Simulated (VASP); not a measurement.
# ZnInO (P4/nmm) in VASP: further runs

Runs on ZnInO. Level: PBE. Tasks: single point, relaxation of cell and atoms.

Program: VASP 6.6.1. These are calculated values, not measurements. Logs are shortened: lines on timing, memory, paths and dates and some standing lists are left out, and cuts for length are marked.

### Step 1. The cell of the first run

The structure is tetragonal, space group P4/nmm (No. 129). The conventional cell has a = 3.174 Å, b = 3.174 Å, c = 8.035 Å, α = 90.00°, β = 90.00°, γ = 90.00°. Within 3.0 Å of Zn (site symmetry 4mm) lie 5 O at 2.27 to 2.28 Å and 4 In at 2.93 Å. In (site symmetry 4mm) has 1 O at 2.27 Å and 4 In at 2.76 Å and 4 Zn at 2.93 Å within 3.0 Å. O (site symmetry 4mm) has 5 Zn at 2.27 to 2.28 Å and 1 In at 2.27 Å and 4 O at 2.93 Å within 3.0 Å.

### Step 2. Single point, PBE

File INCAR:

```
PREC = Accurate
ENCUT = 520
EDIFF = 1E-6
ISMEAR = 0
SIGMA = 0.1
LREAL = False
LASPH = True
NELM = 100
ALGO = Normal
ISIF = 2
LWAVE = False
LCHARG = True
GGA = PE
LELF = True
LVHAR = True
NBANDS = 40
```

File KPOINTS:

```
regular mesh
0
Gamma
  6 6 2
```

File POSCAR:

```
ZnInO
1.0
    3.1738839500      0.0000000000      0.0000000000
    0.0000000000      3.1738839500      0.0000000000
    0.0000000000      0.0000000000      8.0351492100
Zn In O
2 2 2
Direct
    0.0000000000      0.5000000000      0.3350000100
    0.5000000000      0.0000000000      0.6649999900
    0.0000000000      0.5000000000      0.8999999800
    0.5000000000      0.0000000000      0.1000000200
    0.0000000000      0.5000000000      0.6169999800
    0.5000000000      0.0000000000      0.3830000200
```

Potentials or basis: VASP PAW PBE potentials, release 64 (Zn, In_d, O).

Started as:

```
$ cat potpaw_PBE.64/Zn/POTCAR potpaw_PBE.64/In_d/POTCAR potpaw_PBE.64/O/POTCAR > POTCAR
$ mpirun -np 1 vasp_std > vasp.out
```

OUTCAR:

```text
PREC = Accurate
   ENCUT = 520
   EDIFF = 1E-6
   ISMEAR = 0
   LREAL = False
   LASPH = True
   NELM = 100
   ISIF = 2
   GGA = PE

 ion  position               nearest neighbor table
   1  0.000  0.500  0.335-   5 2.27   6 2.28   6 2.28   6 2.28   6 2.28   4 2.93   4 2.93   4 2.93
                             4 2.93   3 3.50
   2  0.500  0.000  0.665-   6 2.27   5 2.28   5 2.28   5 2.28   5 2.28   3 2.93   3 2.93   3 2.93
                             3 2.93   4 3.50
   3  0.000  0.500  0.900-   5 2.27   4 2.76   4 2.76   4 2.76   4 2.76   2 2.93   2 2.93   2 2.93
                             2 2.93   1 3.50
   4  0.500  0.000  0.100-   6 2.27   3 2.76   3 2.76   3 2.76   3 2.76   1 2.93   1 2.93   1 2.93
                             1 2.93   2 3.50
   5  0.000  0.500  0.617-   1 2.27   3 2.27   2 2.28   2 2.28   2 2.28   2 2.28
   6  0.500  0.000  0.383-   2 2.27   4 2.27   1 2.28   1 2.28   1 2.28   1 2.28

  LATTYP: Found a simple tetragonal cell.
 ALAT       =     3.1738839500
 C/A-ratio  =     2.5316455600

  Lattice vectors:

 A1 = (   3.1738839500,   0.0000000000,   0.0000000000)
 A2 = (   0.0000000000,   3.1738839500,   0.0000000000)
 A3 = (   0.0000000000,   0.0000000000,   8.0351492100)

Analysis of symmetry for initial positions (statically):
=====================================================================
 Subroutine PRICEL returns:
 Original cell was already a primitive cell.

 Routine SETGRP: Setting up the symmetry group for a
 simple tetragonal supercell.

 Subroutine GETGRP returns: Found 16 space group operations
 (whereof  8 operations were pure point group operations)
 out of a pool of 16 trial point group operations.

The static configuration has the point symmetry D_2d.
 The point group associated with its full space group is D_4h.

Analysis of symmetry for dynamics (positions and initial velocities):
=====================================================================
 Subroutine PRICEL returns:
 Original cell was already a primitive cell.

 Routine SETGRP: Setting up the symmetry group for a
 simple tetragonal supercell.

 Subroutine GETGRP returns: Found 16 space group operations
 (whereof  8 operations were pure point group operations)
 out of a pool of 16 trial point group operations.

The dynamic configuration has the point symmetry D_2d.
 The point group associated with its full space group is D_4h.

 Subroutine INISYM returns: Found 16 space group operations
 (whereof  8 operations are pure point group operations),
 and found     1 'primitive' translations

----------------------------------------------------------------------------------------

                                     Primitive cell

  volume of cell :      80.9424

  direct lattice vectors                    reciprocal lattice vectors
     3.173883950  0.000000000  0.000000000     0.315071381  0.000000000  0.000000000
     0.000000000  3.173883950  0.000000000     0.000000000  0.315071381  0.000000000
     0.000000000  0.000000000  8.035149210     0.000000000  0.000000000  0.124453196

  length of vectors
     3.173883950  3.173883950  8.035149210     0.315071381  0.315071381  0.124453196

  position of ions in fractional coordinates (direct lattice)
     0.000000000  0.500000000  0.335000010
     0.500000000  0.000000000  0.664999990
     0.000000000  0.500000000  0.899999980
     0.500000000  0.000000000  0.100000020
     0.000000000  0.500000000  0.616999980
     0.500000000  0.000000000  0.383000020

  ion indices of the primitive-cell ions
   primitive index   ion index
                 1           1
                 2           2
                 3           3
                 4           4
                 5           5
                 6           6

----------------------------------------------------------------------------------------

 KPOINTS: regular mesh

Automatic generation of k-mesh.
 Grid dimensions read from file:
 generate k-points for:    6    6    2

 Generating k-lattice:

  Cartesian coordinates                     Fractional coordinates (reciprocal lattice)
     0.052511897  0.000000000  0.000000000     0.166666667  0.000000000  0.000000000
     0.000000000  0.052511897  0.000000000     0.000000000  0.166666667  0.000000000
     0.000000000  0.000000000  0.062226598     0.000000000  0.000000000  0.500000000

  Length of vectors
     0.052511897  0.052511897  0.062226598

  Shift w.r.t. Gamma in fractional coordinates (k-lattice)
     0.000000000  0.000000000  0.000000000

 Subroutine IBZKPT returns following result:
 ===========================================

 Found     20 irreducible k-points:

 Following reciprocal coordinates:
            Coordinates               Weight
  0.000000  0.000000  0.000000      1.000000
  0.166667  0.000000  0.000000      4.000000
  0.333333  0.000000  0.000000      4.000000
  0.500000  0.000000  0.000000      2.000000
  0.166667  0.166667  0.000000      4.000000
  0.333333  0.166667  0.000000      8.000000
[... 12 lines left out ...]
  0.500000  0.333333  0.500000      4.000000
  0.500000  0.500000  0.500000      1.000000
   k-points           NKPTS =     20   k-points in BZ     NKDIM =     20   number of bands    NBANDS=     40
   number of dos      NEDOS =    301   number of ions     NIONS =      6
   total plane-waves  NPLWV =  34560
   dimension x,y,z NGX =    24 NGY =   24 NGZ =   60
   dimension x,y,z NGXF=    48 NGYF=   48 NGZF=  120
   ions per type =               2   2   2
   NGX,Y,Z   is equivalent  to a cutoff of  12.57, 12.57, 12.41 a.u.
   NGXF,Y,Z  is equivalent  to a cutoff of  25.14, 25.14, 24.83 a.u.
 SYSTEM =  unknown system
   PREC   = accura    normal or accurate (medium, high low for compatibility)
   ISTART =      0    job   : 0-new  1-cont  2-samecut
   ICHARG =      2    charge: 1-file 2-atom 10-const
   ISPIN  =      1    spin polarized calculation?
   LNONCOLLINEAR =      F non collinear calculations
   LSORBIT =      F    spin-orbit coupling
   LASPH  =      T    aspherical Exc in radial PAW
   ENCUT  =  520.0 eV  38.22 Ry    6.18 a.u.   5.90  5.90 14.94*2*pi/ulx,y,z
   NELM   =    100;   NELMIN=  2; NELMDL= -5     # of ELM steps
   EDIFF  = 0.1E-05   stopping-criterion for ELM
   LREAL  =      F    real-space projection
   EDIFFG = 0.1E-04   stopping-criterion for IOM
   NSW    =      0    number of steps for IOM
   IBRION =     -1    ionic relax: 0-MD 1-quasi-New 2-CG
   NFREE  =      0    steps in history (QN), initial steepest desc. (CG)
   ISIF   =      2    stress and relaxation
   ISYM   =      2    0-nonsym 1-usesym 2-fastsym
   POTIM  = 0.5000    time-step for ionic-motion
   TEBEG  =    0.0;   TEEND  =   0.0 temperature during run
   PSTRESS=    0.0 pullay stress
   NELECT =      62.0000    total number of electrons
   NUPDOWN=      -1.0000    fix difference up-down
   EMIN   =  10.00;   EMAX   =-10.00  energy-range for DOS
   EFERMI =   0.00;   METHOD = LEGACY
   ISMEAR =     0;   SIGMA  =   0.10  broadening in eV -4-tet -1-fermi 0-gaus
   EFERMI_NEDOS =   21; number of points for ismear=-14 and -15
   IALGO  =     38    algorithm
   IMIX   =      4    mixing-type and parameters
     AMIX     =   0.40;   BMIX     =  1.00
     AMIX_MAG =   1.60;   BMIX_MAG =  1.00
  volume/ion in A,a.u.               =      13.49        91.04
  Fermi-wavevector in a.u.,A,eV,Ry     =   1.497890  2.830602 30.527062  2.243676
  Thomas-Fermi vector in A             =   2.609720
   LORBIT       =      0    0 simple, 1 ext, 2 COOP (PROOUT), +10 PAW based schemes
   GGA     = PE    functional components
   LHFCALC =     F    Hartree Fock is set to
   AEXX    =    0.0000 exact exchange contribution
   IVDW    =     0    specifies the selected vdW correction
   LEPSILON=     F    determine dielectric tensor
   LRPA    =     F    only Hartree local field effects (RPA)
 non-spin polarized calculation
 Gauss-broadening in eV      SIGMA  =   0.10
  energy-cutoff  :      520.00
  volume of cell :       80.94
 maximum number of plane-waves:      2200
 NGX is ok and might be reduce to    24
   NGX = 11   NGY = 11   NGZ = 29

 number of electron      62.0000056 magnetization

 Free energy of the ion-electron system (eV)
  ---------------------------------------------------
  ext. energy  EPLUGINS =         0.00000000
  ---------------------------------------------------
  free energy    TOTEN  =       -18.85139278 eV

  energy without entropy =      -18.83620708  energy(sigma->0) =      -18.84379993

 E-fermi :   7.6889     XC(G=0): -11.8426

 val. band max:        7.6583113042   @ k =   0.5000   0.3333   0.5000
 cond. band min:       7.6934948753   @ k =   0.5000   0.1667   0.5000
 fundamental gap:      0.0351835711
 Fermi energy:         7.6889460483

 k-point     1 :       0.0000    0.0000    0.0000
  band No.  band energies     occupation
      1     -11.4713      2.00000
      2     -10.7426      2.00000
      3      -8.6103      2.00000
      4      -8.2217      2.00000
      5      -8.1164      2.00000
      6      -8.1164      2.00000
[... 32 lines left out ...]
     39      15.9666      0.00000
     40      16.9174      0.00000

 k-point     2 :       0.1667    0.0000    0.0000
  band No.  band energies     occupation
      1     -11.3388      2.00000
      2     -10.6933      2.00000
      3      -8.5458      2.00000
      4      -8.1659      2.00000
      5      -8.1501      2.00000
      6      -8.1269      2.00000
[... 32 lines left out ...]
     39      16.2675      0.00000
     40      17.4458      0.00000

 k-point     3 :       0.3333    0.0000    0.0000
  band No.  band energies     occupation
      1     -11.0209      2.00000
      2     -10.6289      2.00000
      3      -8.4813      2.00000
      4      -8.2525      2.00000
      5      -8.2347      2.00000
      6      -8.1453      2.00000
[... 681 lines left out ...]
  band No.  band energies     occupation
      1     -10.5923      2.00000
      2     -10.5923      2.00000
      3      -8.4842      2.00000
      4      -8.4842      2.00000
      5      -8.2037      2.00000
      6      -8.2037      2.00000
[... 32 lines left out ...]
     39      14.9612      0.00000
     40      14.9612      0.00000

 k-point    20 :       0.5000    0.5000    0.5000
  band No.  band energies     occupation
      1     -10.5473      2.00000
      2     -10.5473      2.00000
      3      -8.4706      2.00000
      4      -8.4706      2.00000
      5      -8.3350      2.00000
      6      -8.3350      2.00000
[... 32 lines left out ...]
     39      14.9509      0.00000
     40      14.9509      0.00000

------------------------ aborting loop because EDIFF is reached ----------------------------------------

  FORCE on cell =-STRESS in cart. coord.  units (eV):
  Direction    XX          YY          ZZ          XY          YZ          ZX
  --------------------------------------------------------------------------------------
  -------------------------------------------------------------------------------------
  Total        6.6089846      6.6089846     10.3499477      0.0000000      0.0000000      0.0000000
  in kB      130.8185367    130.8185367    204.8673290      0.0000000      0.0000000      0.0000000
  external PRESSURE =     155.5014675 kB  Pullay stress =       0.0000000 kB

 VOLUME and BASIS-vectors are now :
 -----------------------------------------------------------------------------
  energy-cutoff  :      520.00
  volume of cell :       80.94
      direct lattice vectors                 reciprocal lattice vectors
     3.173883950  0.000000000  0.000000000     0.315071381  0.000000000  0.000000000
     0.000000000  3.173883950  0.000000000     0.000000000  0.315071381  0.000000000
     0.000000000  0.000000000  8.035149210     0.000000000  0.000000000  0.124453196

 POSITION                                       TOTAL-FORCE (eV/Angst)
 -----------------------------------------------------------------------------------
      0.00000      1.58694      2.69178        -0.000000      0.000000      2.131399
      1.58694      0.00000      5.34337         0.000000      0.000000     -2.131399
      0.00000      1.58694      7.23163         0.000000      0.000000     -2.582721
      1.58694      0.00000      0.80352         0.000000      0.000000      2.582721
      0.00000      1.58694      4.95769        -0.000000      0.000000     -0.038722
      1.58694      0.00000      3.07746         0.000000      0.000000      0.038722
 -----------------------------------------------------------------------------------
    total drift:                                0.000000      0.000000      0.000000

  FREE ENERGIE OF THE ION-ELECTRON SYSTEM (eV)
  ---------------------------------------------------
  free  energy   TOTEN  =       -18.8513927799 eV

  energy  without entropy=      -18.8362070787  energy(sigma->0) =      -18.84379993
```

It took 30 s on 1 thread of Intel Xeon 6975P-C (Granite Rapids), shared host; peak memory 0.2 GiB.

What came out:

```yaml
Free_energy: -18.8514 eV
Pressure: 15.6 GPa
Largest_force: 2.583 eV/Å
Band_gap_on_the_k_mesh: zero (band 31 reaches 8.36 eV, above the bottom of band 32 at 5.63 eV)
```

Forces in eV/Å, atoms in the order of the input:
```
Zn   0.000  0.000  2.131
Zn   0.000  0.000 -2.131
In   0.000  0.000 -2.583
In   0.000  0.000  2.583
O    0.000  0.000 -0.039
O    0.000  0.000  0.039
```

Caveat: the k points lie up to 0.39 Å⁻¹ apart; spin-orbit coupling is left out, which moves the levels of the heavy elements; forces of over 1 eV/Å act on the atoms, so gaps and moduli don't describe the material at rest.

### Step 3. Single point, PBE

This run uses another cell than the first one, of 16.59 Å³/atom, 1.230 times its volume.

File INCAR:

```
ALGO = Normal
EDIFF = 1E-6
ENCUT = 520
GGA = PE
ISIF = 2
ISMEAR = 0
LASPH = True
LCHARG = False
LREAL = False
LWAVE = False
NBANDS = 40
NELM = 60
PREC = Accurate
SIGMA = 0.1
```

File KPOINTS:

```
k-points
0
Gamma
  6 6 2
```

File POSCAR:

```
ZnInO
1.0
    2.9968506296      0.0000000000      0.0000000000
    0.0000000000      2.9968506296      0.0000000000
    0.0000000000      0.0000000000     11.0838140740
Zn In O
2 2 2
Direct
    0.0000000000      0.5000000000      0.4016029879
    0.5000000000      0.0000000000      0.5983970121
    0.0000000000      0.5000000000      0.8628996498
    0.5000000000      0.0000000000      0.1371003502
    0.0000000000      0.5000000000      0.5997493188
    0.5000000000      0.0000000000      0.4002506812
```

Potentials or basis: VASP PAW PBE potentials, release 64 (Zn, In_d, O).

Started as:

```
$ cat potpaw_PBE.64/Zn/POTCAR potpaw_PBE.64/In_d/POTCAR potpaw_PBE.64/O/POTCAR > POTCAR
$ mpirun -np 1 vasp_std > vasp.out
```

Wall time 42 s (1 thread of Intel Xeon 6975P-C (Granite Rapids), shared host); peak memory 0.24 GiB.

The run converged. Its results:

```yaml
Free_energy: -21.5258 eV
Pressure: 0.5 GPa
Largest_force: 0.041 eV/Å
Band_gap_on_the_k_mesh: zero (band 31 reaches 6.52 eV, above the bottom of band 32 at 3.73 eV)
```

Forces in eV/Å, atoms in the order of the input:
```
Zn   0.000  0.000 -0.041
Zn   0.000  0.000  0.041
In   0.000  0.000 -0.006
In   0.000  0.000  0.006
O    0.000  0.000  0.021
O    0.000  0.000 -0.021
```

Levels at points of the mesh, in eV from the Fermi level:
```
           k point  band 29  band 30  band 31  band 32  band 33  band 34
(0.00, 0.00, 0.00)    -3.36    -3.36    -2.56     0.90     1.08     3.69
(0.50, 0.00, 0.00)    -2.34    -2.34    -1.72    -1.72     2.27     2.27
(0.50, 0.50, 0.00)    -0.30    -0.30     0.38     0.38     1.04     1.04
(0.00, 0.00, 0.50)    -3.36    -3.36    -1.25    -0.95     2.04     3.76
(0.50, 0.00, 0.50)    -1.84    -1.84    -1.72    -1.72     1.81     1.81
(0.50, 0.50, 0.50)    -0.30    -0.30     0.41     0.41     1.03     1.03
```

Caveat: spin-orbit coupling is left out, which moves the levels of the heavy elements.

[end of part 1 of 2]
